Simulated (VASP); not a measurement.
# Sr (Pm-3m) in VASP: further runs, part 2 of 2

VASP 6.6.1. Earlier steps stand in the parts before.

**3. Single point, PBE (56.00 Å³/atom)**

This run uses another cell than the first one, of 56.00 Å³/atom.

Input file INCAR:

```
SYSTEM = Sr
PREC = Accurate
ENCUT = 520
EDIFF = 1E-6
ISMEAR = -1
SIGMA = 0.05
LREAL = .False.
LASPH = .True.
NELM = 100
ALGO = Normal
ISIF = 2
LWAVE = .False.
LCHARG = .False.
GGA = PE
NBANDS = 11
```

Input file KPOINTS:

```
Automatic mesh
0
Gamma
  13 13 13
  0 0 0
```

Input file POSCAR:

```
Sr
1.0
    3.8258591969      0.0000000000      0.0000000000
    0.0000000000      3.8258591969      0.0000000000
    0.0000000000      0.0000000000      3.8258591969
Sr
1
Direct
    0.0000000000      0.0000000000      0.0000000000
```

Potentials or basis: VASP PAW PBE potentials, release 64 (Sr_sv).

On the command line:

```
> cat potpaw_PBE.64/Sr_sv/POTCAR > POTCAR
> mpirun -np 1 vasp_std > vasp.out
```

OUTCAR:

```text
SYSTEM = Sr
   PREC = Accurate
   ENCUT = 520
   EDIFF = 1E-6
   ISMEAR = -1
   LREAL = .False.
   LASPH = .True.
   NELM = 100
   ISIF = 2
   GGA = PE

 ion  position               nearest neighbor table
   1  0.000  0.000  0.000-

  LATTYP: Found a simple cubic cell.
 ALAT       =     3.8258591969

  Lattice vectors:

 A1 = (   3.8258591969,   0.0000000000,   0.0000000000)
 A2 = (   0.0000000000,   3.8258591969,   0.0000000000)
 A3 = (   0.0000000000,   0.0000000000,   3.8258591969)

Analysis of symmetry for initial positions (statically):
=====================================================================
 Subroutine PRICEL returns:
 Original cell was already a primitive cell.

 Routine SETGRP: Setting up the symmetry group for a
 simple cubic supercell.

 Subroutine GETGRP returns: Found 48 space group operations
 (whereof 48 operations were pure point group operations)
 out of a pool of 48 trial point group operations.

The static configuration has the point symmetry O_h .

Analysis of symmetry for dynamics (positions and initial velocities):
=====================================================================
 Subroutine PRICEL returns:
 Original cell was already a primitive cell.

 Routine SETGRP: Setting up the symmetry group for a
 simple cubic supercell.

 Subroutine GETGRP returns: Found 48 space group operations
 (whereof 48 operations were pure point group operations)
 out of a pool of 48 trial point group operations.

The dynamic configuration has the point symmetry O_h .

 Subroutine INISYM returns: Found 48 space group operations
 (whereof 48 operations are pure point group operations),
 and found     1 'primitive' translations

----------------------------------------------------------------------------------------

                                     Primitive cell

  volume of cell :      55.9999

  direct lattice vectors                    reciprocal lattice vectors
     3.825859197  0.000000000  0.000000000     0.261379196  0.000000000  0.000000000
     0.000000000  3.825859197  0.000000000     0.000000000  0.261379196  0.000000000
     0.000000000  0.000000000  3.825859197     0.000000000  0.000000000  0.261379196

  length of vectors
     3.825859197  3.825859197  3.825859197     0.261379196  0.261379196  0.261379196

  position of ions in fractional coordinates (direct lattice)
     0.000000000  0.000000000  0.000000000

  ion indices of the primitive-cell ions
   primitive index   ion index
                 1           1

----------------------------------------------------------------------------------------

 KPOINTS: Automatic mesh

Automatic generation of k-mesh.
 Grid dimensions read from file:
 generate k-points for:   13   13   13

 Generating k-lattice:

  Cartesian coordinates                     Fractional coordinates (reciprocal lattice)
     0.020106092  0.000000000  0.000000000     0.076923077  0.000000000  0.000000000
     0.000000000  0.020106092  0.000000000     0.000000000  0.076923077  0.000000000
     0.000000000  0.000000000  0.020106092     0.000000000  0.000000000  0.076923077

  Length of vectors
     0.020106092  0.020106092  0.020106092

  Shift w.r.t. Gamma in fractional coordinates (k-lattice)
     0.000000000  0.000000000  0.000000000

 Subroutine IBZKPT returns following result:
 ===========================================

 Found     84 irreducible k-points:

 Following reciprocal coordinates:
            Coordinates               Weight
  0.000000  0.000000  0.000000      1.000000
  0.076923  0.000000  0.000000      6.000000
  0.153846  0.000000  0.000000      6.000000
  0.230769  0.000000  0.000000      6.000000
  0.307692  0.000000  0.000000      6.000000
  0.384615  0.000000  0.000000      6.000000
[... 16 lines left out ...]
  0.307692  0.307692  0.000000     12.000000
  0.384615  0.307692  0.000000     24.000000
 [... further k-points ...]
   k-points           NKPTS =     84   k-points in BZ     NKDIM =     84   number of bands    NBANDS=     11
   number of dos      NEDOS =    301   number of ions     NIONS =      1
   total plane-waves  NPLWV =  21952
   dimension x,y,z NGX =    28 NGY =   28 NGZ =   28
   dimension x,y,z NGXF=    56 NGYF=   56 NGZF=   56
   ions per type =               1
   NGX,Y,Z   is equivalent  to a cutoff of  12.17, 12.17, 12.17 a.u.
   NGXF,Y,Z  is equivalent  to a cutoff of  24.33, 24.33, 24.33 a.u.
 SYSTEM =  Sr
   PREC   = accura    normal or accurate (medium, high low for compatibility)
   ISTART =      0    job   : 0-new  1-cont  2-samecut
   ICHARG =      2    charge: 1-file 2-atom 10-const
   ISPIN  =      1    spin polarized calculation?
   LNONCOLLINEAR =      F non collinear calculations
   LSORBIT =      F    spin-orbit coupling
   LASPH  =      T    aspherical Exc in radial PAW
   ENCUT  =  520.0 eV  38.22 Ry    6.18 a.u.   7.11  7.11  7.11*2*pi/ulx,y,z
   NELM   =    100;   NELMIN=  2; NELMDL= -5     # of ELM steps
   EDIFF  = 0.1E-05   stopping-criterion for ELM
   LREAL  =      F    real-space projection
   EDIFFG = 0.1E-04   stopping-criterion for IOM
   NSW    =      0    number of steps for IOM
   IBRION =     -1    ionic relax: 0-MD 1-quasi-New 2-CG
   NFREE  =      0    steps in history (QN), initial steepest desc. (CG)
   ISIF   =      2    stress and relaxation
   ISYM   =      2    0-nonsym 1-usesym 2-fastsym
   POTIM  = 0.5000    time-step for ionic-motion
   TEBEG  =    0.0;   TEEND  =   0.0 temperature during run
   PSTRESS=    0.0 pullay stress
   NELECT =      10.0000    total number of electrons
   NUPDOWN=      -1.0000    fix difference up-down
   EMIN   =  10.00;   EMAX   =-10.00  energy-range for DOS
   EFERMI =   0.00;   METHOD = LEGACY
   ISMEAR =    -1;   SIGMA  =   0.05  broadening in eV -4-tet -1-fermi 0-gaus
   EFERMI_NEDOS =   21; number of points for ismear=-14 and -15
   IALGO  =     38    algorithm
   IMIX   =      4    mixing-type and parameters
     AMIX     =   0.40;   BMIX     =  1.00
     AMIX_MAG =   1.60;   BMIX_MAG =  1.00
  volume/ion in A,a.u.               =      56.00       377.91
  Fermi-wavevector in a.u.,A,eV,Ry     =   0.921890  1.742120 11.563339  0.849881
  Thomas-Fermi vector in A             =   2.047357
   LORBIT       =      0    0 simple, 1 ext, 2 COOP (PROOUT), +10 PAW based schemes
   GGA     = PE    functional components
   LHFCALC =     F    Hartree Fock is set to
   AEXX    =    0.0000 exact exchange contribution
   IVDW    =     0    specifies the selected vdW correction
   LEPSILON=     F    determine dielectric tensor
   LRPA    =     F    only Hartree local field effects (RPA)
 non-spin polarized calculation
  energy-cutoff  :      520.00
  volume of cell :       56.00
 maximum number of plane-waves:      1523
   NGX = 15   NGY = 15   NGZ = 15

 number of electron      10.0000000 magnetization

 Free energy of the ion-electron system (eV)
  ---------------------------------------------------
  ext. energy  EPLUGINS =         0.00000000
  ---------------------------------------------------
  free energy    TOTEN  =        -1.25400820 eV

  energy without entropy =       -1.24250175  energy(sigma->0) =       -1.24825498

 E-fermi :   1.3578     XC(G=0):  -7.2806

 val. band max:        1.3431849082   @ k =   0.4615   0.2308   0.0769
 cond. band min:       1.3586862054   @ k =   0.4615   0.3077   0.3077
 fundamental gap:      0.0155012972
 Fermi energy:         1.3578478928

 k-point     1 :       0.0000    0.0000    0.0000
  band No.  band energies     occupation
      1     -35.4385      2.00000
      2     -17.2848      2.00000
      3     -17.2848      2.00000
      4     -17.2848      2.00000
      5      -2.0464      2.00000
      6       2.0899      0.00000
      7       2.0899      0.00000
      8       6.3682      0.00000
      9       6.3682      0.00000
     10       6.3682      0.00000
     11       8.8533      0.00000
[... 309 lines left out ...]
 k-point    24 :       0.3846    0.3077    0.0000
  band No.  band energies     occupation
      1     -35.4087      2.00000
      2     -17.5187      2.00000
      3     -17.4564      2.00000
      4     -17.2457      2.00000
      5       0.5168      2.00000
      6       1.8009      0.00028
      7       3.2802      0.00000
      8       3.8340      0.00000
      9       4.9163      0.00000
     10       5.3055      0.00000
     11       7.6168      0.00000

 [... further k-points ...]

------------------------ aborting loop because EDIFF is reached ----------------------------------------

  FORCE on cell =-STRESS in cart. coord.  units (eV):
  Direction    XX          YY          ZZ          XY          YZ          ZX
  --------------------------------------------------------------------------------------
  -------------------------------------------------------------------------------------
  Total        0.0564709      0.0564709      0.0564709      0.0000000     -0.0000000      0.0000000
  in kB        1.6156539      1.6156539      1.6156539      0.0000000     -0.0000000      0.0000000
  external PRESSURE =       1.6156539 kB  Pullay stress =       0.0000000 kB

 VOLUME and BASIS-vectors are now :
 -----------------------------------------------------------------------------
  energy-cutoff  :      520.00
  volume of cell :       56.00
      direct lattice vectors                 reciprocal lattice vectors
     3.825859197  0.000000000  0.000000000     0.261379196  0.000000000  0.000000000
     0.000000000  3.825859197  0.000000000     0.000000000  0.261379196  0.000000000
     0.000000000  0.000000000  3.825859197     0.000000000  0.000000000  0.261379196

 POSITION                                       TOTAL-FORCE (eV/Angst)
 -----------------------------------------------------------------------------------
      0.00000      0.00000      0.00000         0.000000      0.000000      0.000000
 -----------------------------------------------------------------------------------
    total drift:                               -0.000000      0.000000     -0.000000

  FREE ENERGIE OF THE ION-ELECTRON SYSTEM (eV)
  ---------------------------------------------------
  free  energy   TOTEN  =        -1.2540082012 eV

  energy  without entropy=       -1.2425017529  energy(sigma->0) =       -1.24825498
```

OSZICAR:

```text
N       E                     dE             d eps       ncg     rms          rms(c)
DAV:   1     0.363106424831E+02    0.36311E+02   -0.47958E+03  1848   0.785E+02
DAV:   2     0.570455553854E+00   -0.35740E+02   -0.35084E+02  2184   0.150E+02
DAV:   3    -0.117599253090E+01   -0.17464E+01   -0.17327E+01  2713   0.248E+01
DAV:   4    -0.125500929809E+01   -0.79017E-01   -0.78863E-01  2442   0.497E+00
DAV:   5    -0.125686602018E+01   -0.18567E-02   -0.18566E-02  2726   0.606E-01    0.115E+01
DAV:   6    -0.125586432197E+01    0.10017E-02   -0.74818E-03  2325   0.939E-01    0.650E+00
DAV:   7    -0.125398717656E+01    0.18771E-02   -0.15510E-02  2229   0.125E+00    0.270E-01
DAV:   8    -0.125397335959E+01    0.13817E-04   -0.15274E-03  2675   0.230E-01    0.889E-02
DAV:   9    -0.125400317460E+01   -0.29815E-04   -0.43115E-05  2302   0.509E-02    0.280E-02
DAV:  10    -0.125400828783E+01   -0.51132E-05   -0.94087E-06  2572   0.220E-02    0.416E-03
DAV:  11    -0.125400820124E+01    0.86594E-07   -0.32132E-07  1311   0.400E-03
   1 F= -.12540082E+01 E0= -.12482550E+01  d E =-.115064E-01
```

stdout:

```text
POSCAR found type information on POSCAR Sr
 POSCAR found :  1 types and       1 ions
 scaLAPACK will be used
 LDA part: xc-table for (Slater+PW92), standard interpolation
 POSCAR, INCAR and KPOINTS ok, starting setup
 FFT: planning ... GRIDC
 FFT: planning ... GRID_SOFT
 FFT: planning ... GRID
 WAVECAR not read
 entering main loop
```

It took 22 s on 1 thread of AMD EPYC 7R13 (Zen 3), shared host; peak memory 0.16 GiB.

What came out:

```
Free energy            : -1.2540 eV
Pressure               : 0.2 GPa
Band gap on the k mesh : zero (bands 5 and 6 overlap by 0.58 eV)
```

**4. Single point, PBE (58.29 Å³/atom)**

This run uses another cell than the first one, of 58.29 Å³/atom.

Input file INCAR:

```
PREC = Accurate
ENCUT = 520
EDIFF = 1E-7
ISMEAR = -1
SIGMA = 0.05
LREAL = F
LASPH = T
NELM = 80
ALGO = Normal
ISIF = 2
LWAVE = F
LCHARG = T
GGA = PE
LELF = T
LVHAR = T
NBANDS = 11
```

Input file KPOINTS:

```
regular mesh
0
Gamma
  13 13 13
```

Input file POSCAR:

```
Sr
1.0
    3.8772191402      0.0000000000      0.0000000000
    0.0000000000      3.8772191402      0.0000000000
    0.0000000000      0.0000000000      3.8772191402
Sr
1
Direct
    0.0000000000      0.0000000000      0.0000000000
```

On the command line:

```
> cat potpaw_PBE.64/Sr_sv/POTCAR > POTCAR
> mpirun -np 1 vasp_std > vasp.out
```

Wall time 27 s (1 thread of AMD EPYC 7R13 (Zen 3), shared host); peak memory 0.17 GiB.

It converged, with:

| Item | Value |
| --- | --- |
| Free energy | -1.2543 eV |
| Pressure | -0.1 GPa |
| Band gap on the k mesh | zero (bands 5 and 6 overlap by 0.62 eV) |

Levels at points of the mesh, in eV from the Fermi level:
```tsv
k point	band 3	band 4	band 5	band 6	band 7	band 8
(0.00, 0.00, 0.00)	-18.71	-18.71	-3.36	0.74	0.74	4.85
```

**5. Single point, PBE (60.57 Å³/atom)**

This run uses another cell than the first one, of 60.57 Å³/atom.

Input file INCAR:

```
SYSTEM = Sr
ALGO = Normal
EDIFF = 1E-7
ENCUT = 520
GGA = PE
ISIF = 2
ISMEAR = -1
LASPH = .True.
LCHARG = .True.
LELF = .True.
LREAL = .False.
LVHAR = .True.
LWAVE = .False.
NBANDS = 11
NELM = 100
PREC = Accurate
SIGMA = 0.05
```

Input file KPOINTS:

```
k-points
0
Gamma
  13 13 13
  0 0 0
```

Input file POSCAR:

```
Sr
1.0
    3.9272532927      0.0000000000      0.0000000000
    0.0000000000      3.9272532927      0.0000000000
    0.0000000000      0.0000000000      3.9272532927
Sr
1
Direct
    0.0000000000      0.0000000000      0.0000000000
```

On the command line:

```
> cat potpaw_PBE.64/Sr_sv/POTCAR > POTCAR
> mpirun -np 1 vasp_std > vasp.out
```

It took 31 s on 1 thread of AMD EPYC 7R13 (Zen 3), shared host; peak memory 0.17 GiB.

Results (log left out):

```yaml
Free_energy: -1.2510 eV
Pressure: -0.4 GPa
Band_gap_on_the_k_mesh: zero (bands 5 and 6 overlap by 0.67 eV)
```

Levels at points of the mesh, in eV from the Fermi level:
```tsv
k point	band 2	band 3	band 4	band 5	band 6	band 7	band 8	band 9
(0.00, 0.00, 0.00)	-18.78	-18.78	-18.78	-3.31	0.75	0.75	4.71	4.71
```

**6. The runs side by side**

```tsv
cell	gap on the mesh (eV)	pressure (GPa)
a = 3.774 Å, 1 atom	none	0.5
a = 3.826 Å, 1 atom	none	0.2
a = 3.877 Å, 1 atom	none	-0.1
a = 3.927 Å, 1 atom	none	-0.4
```

Alike in all rows: task single point; level PBE; potentials or basis VASP PAW PBE potentials, release 64 (Sr_sv); no spin polarisation; k mesh 13 × 13 × 13; cutoff (eV) 520; smearing fermi-dirac 0.05 eV.

Absolute energies hang on the potentials; compare differences alone.

The gap in the log of VASP goes by the Fermi energy; the results here count the filled bands.